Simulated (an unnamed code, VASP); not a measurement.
# Pt: VASP beside the unnamed code

Contents of INCAR:

```
PREC     = Accurate       # precision mode
ENCUT    = 600            # plane-wave cutoff, eV
EDIFF    = 1E-7           # SCF threshold, eV
ISMEAR   = -1             # smearing method
SIGMA    = 0.1            # smearing width, eV
LREAL    = F              # projectors in reciprocal space
LASPH    = T              # aspherical terms in the spheres
NELM     = 60             # most SCF steps
ALGO     = Normal         # electronic algorithm
ISIF     = 3              # what is computed and relaxed
LWAVE    = F              # write WAVECAR
LCHARG   = F              # write CHGCAR
GGA      = B5             # functional
ALDAX    = 1.0          
AGGAX    = 1.0          
AGGAC    = 1.0          
ALDAC    = 0.0          
IBRION   = 2              # ionic algorithm
NSW      = 80             # ionic steps
EDIFFG   = -0.01          # ionic threshold
```

File KPOINTS:

```
Automatic mesh
0
Gamma
  10 10 10
```

POSCAR

```
Pt
1.0
    0.0000000000      2.7314125730      2.7314125730
    2.7314125730      0.0000000000      2.7314125730
    2.7314125730      2.7314125730      0.0000000000
Pt
2
Direct
    0.1250000000      0.1250000000      0.1250000000
    0.8750000000      0.8750000000      0.8750000000
```

Input for the unnamed code:

```yaml
crystal:
  lattice:
    - [0.0, 2.731412573, 2.731412573]
    - [2.731412573, 0.0, 2.731412573]
    - [2.731412573, 2.731412573, 0.0]
  atoms:
    - { symbol: Pt, position: [0.125, 0.125, 0.125] }
    - { symbol: Pt, position: [0.875, 0.875, 0.875] }
hamiltonian:
  xc: blyp
  pseudopotentials:
    kind: paw
    paw:
      Pt: "pseudopotentials/Pt.paw"
basis:
  ecutwfc: 420
  fft_grid_basis: typed
kpoints:
  mp_grid: { grid: [10, 10, 10], shift: [0, 0, 0] }
magnetization:
  spin_polarized: false
scf:
  occupations: { method: fermi_dirac, width: 0.1 }
relax:
  max_steps: 60
  f_tol: 0.01
  cell: {}
```

Alike in both runs: task relaxation of cell and atoms; functional BLYP; k mesh 10 × 10 × 10; occupations fermi-dirac, width 0.1 eV; no spin polarisation.

```csv
,VASP,unnamed code
version,VASP 6.6.1,unnamed code
potentials or method,"VASP PAW PBE potentials, release 64 (Pt), cutoff 600 eV","plane waves (420 eV) with PAW, scalar-relativistic"
valence electrons in the cell,20,36
```

|  | VASP | unnamed code | unnamed code less VASP |
| --- | --- | --- | --- |
| relaxed volume (Å³/atom) | 25.67 | 25.57 | -0.101 |
| relaxed cell length with the largest relative difference (Å) | 4.172 | 4.166 | -0.0055 |

VASP's potentials were made for PBE, not for BLYP. VASP's potentials hold 20 valence electrons a cell and the unnamed code's 36, so a difference there can come from the potentials and not from the codes.

Neither program's run includes spin-orbit coupling. Noted on VASP's run: the volume moved by over 15 %.

How long it took:

- unnamed code: 8.8 s of wall time on 2 threads of an Arm Neoverse V1, started by `dft run input.yaml --threads 2 --pin off --max-ram 5120MiB --backend cpu --events-out ev --progress --plain --runs-dir out`.

Each run was timed once on a shared host, so it is rough. The unnamed code's time covers its whole relaxation, of 8 steps. The unnamed code was a development build. These times show the scale of the cost.
